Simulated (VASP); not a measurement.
Zr: electric field gradients with PBE

The system is Zr.

```
Zr
1.0
     2.96843    0.00000    0.00000
     0.00000    2.96843    0.00000
     0.00000    0.00000    2.96843
Zr
1
Direct
  0.00000 0.00000 0.00000
```

This isn't the form of Zr at room conditions, which is hcp.

- Program: VASP 6.6.1
- Task: electric field gradients
- Functional: PBE
- Potentials or basis: VASP PAW PBE potentials, release 64 (Zr_sv)
- Cutoff: 400 eV
- k mesh: 13 × 13 × 13
- Occupations: fermi-dirac, width 0.05 eV
- Spin: no spin polarisation
- Dipole correction: no
- Further INCAR settings: ALGO = Normal; EDIFF = 1e-08; NBANDS = 12

```
Pressure                                : -3.3 GPa
Band gap on the k mesh                  : zero (bands 6 and 7 overlap by 2.16 eV)
Largest electric field gradient by atom : under 0.05 V/Å² on every atom
```

Levels at points of the mesh, in eV from the Fermi level:
| k point | band 2 | band 3 | band 4 | band 5 | band 6 | band 7 | band 8 | band 9 | band 10 | band 11 |
| --- | --- | --- | --- | --- | --- | --- | --- | --- | --- | --- |
| (0.00, 0.00, 0.00) | -26.22 | -26.22 | -26.22 | -4.95 | -1.53 | -1.53 | 5.23 | 5.23 | 5.23 | 12.32 |

Wall time 16 s on 1 thread of Intel(R) Xeon(R) Processor (Emerald Rapids), with other jobs on the host, peak memory 0.13 GiB.

Caveat: the cell stands under tension.
